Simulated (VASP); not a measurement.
## Ti: single point with LDA

System: Ti.

```
Ti
1.0
    14.00000    0.00000    0.00000
     0.00000   14.40000    0.00000
     0.00000    0.00000   14.80000
Ti
1
Direct
  0.50000 0.50000 0.50000
```

```
Program                : VASP 6.6.1
Task                   : single point
Functional             : LDA
Potentials or basis    : VASP PAW LDA potentials, release 64 (Ti_sv)
Cutoff                 : 400 eV
k mesh                 : 1 × 1 × 1
Occupations            : fermi-dirac, width 0.01 eV
Spin                   : collinear spin
Starting moments       : [2.0] μB
Dipole correction      : no
Further INCAR settings : ALGO = Normal; EDIFF = 1e-06; NBANDS = 16; ISYM = 0
```

The pressure is 0.0 GPa. The band gap on the k mesh is 0.00 eV. The net moment is 3.04 μB per cell, the site moments are Ti +2.10 μB and the valence electrons inside the program's atomic spheres are Ti 10.15.

Levels at points of the mesh, in eV from the valence-band top:
Spin up:
```
           k point  band 4  band 5  band 6  band 7  band 8  band 9  band 10  band 11  band 12  band 13
(0.00, 0.00, 0.00)  -33.86   -0.93   -0.15    0.00    0.00    0.00     0.16     2.05     2.05     2.05
```
Spin down:
```
           k point  band 1  band 2  band 3  band 4  band 5  band 6  band 7  band 8  band 9
(0.00, 0.00, 0.00)  -55.34  -32.04  -32.04  -32.01    0.00    1.42    1.65    1.65    1.67
```

Wall time 11 min on 1 thread of Intel Xeon 8481C, with other jobs on the host, peak memory 1.2 GiB.
